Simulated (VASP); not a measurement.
# LiSb2P2 (P4mm) in VASP: single point with PBE

Aim: the single point of LiSb2P2 with PBE.

Everything below comes from runs of VASP 6.6.1. Logs are shortened: lines on timing, memory, paths and dates and some standing lists are left out, and cuts for length are marked.

### Step 1. The cell of the first run

The structure is tetragonal, space group P4mm (No. 99). Conventional cell: a = 3.824 Å, b = 3.824 Å, c = 5.870 Å, α = 90.00°, β = 90.00°, γ = 90.00°. Within 3.0 Å of Li (site symmetry 4mm) lie 5 P at 2.19 to 2.79 Å and 4 Sb at 2.91 Å. Within 3.2 Å of Sb (site symmetry 2mm) lie 4 P at 2.42 Å and 4 Sb at 2.70 Å and 2 Li at 2.91 Å. Within 2.9 Å of P (site symmetry 4mm) lie 1 Li at 2.19 Å and 4 Sb at 2.42 Å. Within 3.2 Å of P (site symmetry 4mm) lie 4 Sb at 2.42 Å and 4 Li at 2.79 Å.

### Step 2. Single point, PBE

Contents of INCAR:

```
SYSTEM = LiSb2P2
ALGO = Normal ; EDIFF = 1E-6
ENCUT = 750 ; GGA = PE
GGA_COMPAT = .False. ; ISIF = 2
ISMEAR = 0 ; LASPH = .True.
LCHARG = .False. ; LREAL = .False.
LWAVE = .False. ; NBANDS = 20
NELM = 120 ; PREC = Accurate
SIGMA = 0.1
```

Contents of KPOINTS:

```
k-points
0
Gamma
  4 4 4
  0 0 0
```

Contents of POSCAR:

```
LiSb2P2
1.0
    3.8239036100      0.0000000000      0.0000000000
    0.0000000000      3.8239036100      0.0000000000
    0.0000000000      0.0000000000      5.8698770900
Li Sb P
1 2 2
Direct
    0.0000000000      0.0000000000      0.8795363600
    0.0000000000      0.5000000000      0.2528818100
    0.5000000000      0.0000000000      0.2528818100
    0.0000000000      0.0000000000      0.5057636200
    0.5000000000      0.5000000000      0.0000000000
```

Potentials or basis: VASP PAW PBE potentials, release 64 (Li_sv, Sb, P).

The run is started by

```
cat potpaw_PBE.64/Li_sv/POTCAR potpaw_PBE.64/Sb/POTCAR potpaw_PBE.64/P/POTCAR > POTCAR
mpirun -np 1 vasp_std > vasp.out
```

OUTCAR:

```text
SYSTEM = LiSb2P2
   EDIFF = 1E-6
   ENCUT = 750
   GGA = PE
   ISIF = 2
   ISMEAR = 0
   LASPH = .True.
   LREAL = .False.
   NELM = 120
   PREC = Accurate

 ion  position               nearest neighbor table
   1  0.000  0.000  0.880-   4 2.19   3 2.91   2 2.91   2 2.91   3 2.91
   2  0.000  0.500  0.253-   5 2.42   5 2.42   4 2.42   4 2.42   3 2.70   3 2.70   3 2.70   3 2.70
                             1 2.91   1 2.91
   3  0.500  0.000  0.253-   5 2.42   5 2.42   4 2.42   4 2.42   2 2.70   2 2.70   2 2.70   2 2.70
                             1 2.91   1 2.91
   4  0.000  0.000  0.506-   1 2.19   2 2.42   3 2.42   2 2.42   3 2.42
   5  0.500  0.500  0.000-   2 2.42   3 2.42   3 2.42   2 2.42

  LATTYP: Found a simple tetragonal cell.
 ALAT       =     3.8239036100
 C/A-ratio  =     1.5350483926

  Lattice vectors:

 A1 = (   3.8239036100,   0.0000000000,   0.0000000000)
 A2 = (   0.0000000000,   3.8239036100,   0.0000000000)
 A3 = (   0.0000000000,   0.0000000000,   5.8698770900)

Analysis of symmetry for initial positions (statically):
=====================================================================
 Subroutine PRICEL returns:
 Original cell was already a primitive cell.

 Routine SETGRP: Setting up the symmetry group for a
 simple tetragonal supercell.

 Subroutine GETGRP returns: Found  8 space group operations
 (whereof  8 operations were pure point group operations)
 out of a pool of 16 trial point group operations.

The static configuration has the point symmetry C_4v.

Analysis of symmetry for dynamics (positions and initial velocities):
=====================================================================
 Subroutine PRICEL returns:
 Original cell was already a primitive cell.

 Routine SETGRP: Setting up the symmetry group for a
 simple tetragonal supercell.

 Subroutine GETGRP returns: Found  8 space group operations
 (whereof  8 operations were pure point group operations)
 out of a pool of 16 trial point group operations.

The dynamic configuration has the point symmetry C_4v.

 Subroutine INISYM returns: Found  8 space group operations
 (whereof  8 operations are pure point group operations),
 and found     1 'primitive' translations

----------------------------------------------------------------------------------------

[... 90 lines left out ...]
   NELM   =    120;   NELMIN=  2; NELMDL= -5     # of ELM steps
   EDIFF  = 0.1E-05   stopping-criterion for ELM
   LREAL  =      F    real-space projection
   EDIFFG = 0.1E-04   stopping-criterion for IOM
   NSW    =      0    number of steps for IOM
   IBRION =     -1    ionic relax: 0-MD 1-quasi-New 2-CG
   NFREE  =      0    steps in history (QN), initial steepest desc. (CG)
   ISIF   =      2    stress and relaxation
   ISYM   =      2    0-nonsym 1-usesym 2-fastsym
   POTIM  = 0.5000    time-step for ionic-motion
   TEBEG  =    0.0;   TEEND  =   0.0 temperature during run
   PSTRESS=    0.0 pullay stress
   NELECT =      23.0000    total number of electrons
   NUPDOWN=      -1.0000    fix difference up-down
   EMIN   =  10.00;   EMAX   =-10.00  energy-range for DOS
   EFERMI =   0.00;   METHOD = LEGACY
   ISMEAR =     0;   SIGMA  =   0.10  broadening in eV -4-tet -1-fermi 0-gaus
   EFERMI_NEDOS =   21; number of points for ismear=-14 and -15
   IALGO  =     38    algorithm
   IMIX   =      4    mixing-type and parameters
     AMIX     =   0.40;   BMIX     =  1.00
     AMIX_MAG =   1.60;   BMIX_MAG =  1.00
  volume/ion in A,a.u.               =      17.17       115.84
  Fermi-wavevector in a.u.,A,eV,Ry     =   1.055447  1.994506 15.156464  1.113969
  Thomas-Fermi vector in A             =   2.190646
   LORBIT       =      0    0 simple, 1 ext, 2 COOP (PROOUT), +10 PAW based schemes
   GGA     = PE    functional components
   LHFCALC =     F    Hartree Fock is set to
   AEXX    =    0.0000 exact exchange contribution
   IVDW    =     0    specifies the selected vdW correction
   LEPSILON=     F    determine dielectric tensor
   LRPA    =     F    only Hartree local field effects (RPA)
 non-spin polarized calculation
 Gauss-broadening in eV      SIGMA  =   0.10
  energy-cutoff  :      750.00
  volume of cell :       85.83
 maximum number of plane-waves:      4025
 NGX is ok and might be reduce to    36
   NGX = 17   NGY = 17   NGZ = 27

 number of electron      23.0000001 magnetization

 Free energy of the ion-electron system (eV)
  ---------------------------------------------------
  ext. energy  EPLUGINS =         0.00000000
  ---------------------------------------------------
  free energy    TOTEN  =       -11.92694003 eV

  energy without entropy =      -11.90839420  energy(sigma->0) =      -11.91766711

 E-fermi :  10.0439     XC(G=0): -10.3920

 val. band max:       10.0286187203   @ k =   0.2500   0.0000   0.2500
 cond. band min:      10.1436350980   @ k =   0.5000   0.2500   0.5000
 fundamental gap:      0.1150163777
 Fermi energy:        10.0438713105

 k-point     1 :       0.0000    0.0000    0.0000
  band No.  band energies     occupation
      1     -36.6936      2.00000
      2      -8.1825      2.00000
      3      -3.2783      2.00000
      4       1.4924      2.00000
      5       2.0328      2.00000
      6       2.0328      2.00000
[... 403 lines left out ...]
     19      16.9250      0.00000
     20      17.4821      0.00000

------------------------ aborting loop because EDIFF is reached ----------------------------------------

  FORCE on cell =-STRESS in cart. coord.  units (eV):
  Direction    XX          YY          ZZ          XY          YZ          ZX
  --------------------------------------------------------------------------------------
  -------------------------------------------------------------------------------------
  Total       36.1774146     36.1774146     22.6618415      0.0000000     -0.0000000      0.0000000
  in kB      675.3131845    675.3131845    423.0219477      0.0000000     -0.0000000      0.0000000
  external PRESSURE =     591.2161056 kB  Pullay stress =       0.0000000 kB

 VOLUME and BASIS-vectors are now :
 -----------------------------------------------------------------------------
  energy-cutoff  :      750.00
  volume of cell :       85.83
      direct lattice vectors                 reciprocal lattice vectors
     3.823903610  0.000000000  0.000000000     0.261512868  0.000000000  0.000000000
     0.000000000  3.823903610  0.000000000     0.000000000  0.261512868  0.000000000
     0.000000000  0.000000000  5.869877090     0.000000000  0.000000000  0.170361318

 POSITION                                       TOTAL-FORCE (eV/Angst)
 -----------------------------------------------------------------------------------
      0.00000      0.00000      5.16277        -0.000000     -0.000000      0.166439
      0.00000      1.91195      1.48439        -0.000000      0.000000      0.701209
      1.91195      0.00000      1.48439         0.000000     -0.000000      0.701209
      0.00000      0.00000      2.96877        -0.000000     -0.000000      5.006016
      1.91195      1.91195      0.00000         0.000000      0.000000     -6.574873
 -----------------------------------------------------------------------------------
    total drift:                               -0.000000      0.000000      0.000133

  FREE ENERGIE OF THE ION-ELECTRON SYSTEM (eV)
  ---------------------------------------------------
  free  energy   TOTEN  =       -11.9269400255 eV

  energy  without entropy=      -11.9083941963  energy(sigma->0) =      -11.91766711
```

OSZICAR:

```text
N       E                     dE             d eps       ncg     rms          rms(c)
DAV:   1     0.150978429857E+03    0.15098E+03   -0.10824E+04   720   0.131E+03
DAV:   2     0.100284248692E+01   -0.14998E+03   -0.14574E+03   880   0.233E+02
DAV:   3    -0.120118451695E+02   -0.13015E+02   -0.12797E+02  1208   0.586E+01
DAV:   4    -0.125766067140E+02   -0.56476E+00   -0.55754E+00  1060   0.110E+01
DAV:   5    -0.126004267840E+02   -0.23820E-01   -0.23810E-01  1048   0.215E+00    0.120E+01
DAV:   6    -0.120319864549E+02    0.56844E+00   -0.98699E-01   840   0.435E+00    0.751E+00
DAV:   7    -0.119330252871E+02    0.98961E-01   -0.40705E-01   868   0.272E+00    0.203E+00
DAV:   8    -0.119285426523E+02    0.44826E-02   -0.42731E-02   944   0.105E+00    0.630E-01
DAV:   9    -0.119270360194E+02    0.15066E-02   -0.47572E-03   892   0.341E-01    0.207E-01
DAV:  10    -0.119269328240E+02    0.10320E-03   -0.14126E-03   872   0.166E-01    0.720E-02
DAV:  11    -0.119269336906E+02   -0.86660E-06   -0.12417E-04   872   0.577E-02    0.217E-02
DAV:  12    -0.119269380892E+02   -0.43985E-05   -0.12142E-05   912   0.193E-02    0.785E-03
DAV:  13    -0.119269400067E+02   -0.19175E-05   -0.20956E-06   780   0.862E-03    0.366E-03
DAV:  14    -0.119269400255E+02   -0.18827E-07   -0.34162E-07   508   0.344E-03
   1 F= -.11926940E+02 E0= -.11917667E+02  d E =-.185458E-01
```

stdout:

```text
POSCAR found type information on POSCAR LiSbP
 POSCAR found :  3 types and       5 ions
 scaLAPACK will be used
 LDA part: xc-table for (Slater+PW92), standard interpolation
 POSCAR, INCAR and KPOINTS ok, starting setup
 FFT: planning ... GRIDC
 FFT: planning ... GRID_SOFT
 FFT: planning ... GRID
 WAVECAR not read
 entering main loop
```

Run time: 44 s. Hardware: 1 thread of Intel Xeon 8481C, shared host; peak memory 0.26 GiB.

Results:

```yaml
Free_energy: -11.9269 eV
Pressure: 59.1 GPa
Largest_force: 6.575 eV/Å
Band_gap_on_the_k_mesh: zero (an odd number of electrons rules out a gap without spin polarisation)
```

Forces on the atoms (eV/Å):
```
Li   0.000  0.000  0.166
Sb   0.000  0.000  0.701
Sb   0.000  0.000  0.701
P    0.000  0.000  5.006
P    0.000  0.000 -6.575
```

Caveat: the k points lie up to 0.41 Å⁻¹ apart, too coarse for converged energies and pressures of a metal; spin-orbit coupling is left out, which moves the levels of the heavy elements; an odd number of electrons without spin polarisation forces a metal; a magnetic or distorted state may lie lower.

The gap in the log of VASP goes by the Fermi energy; the results here count the filled bands.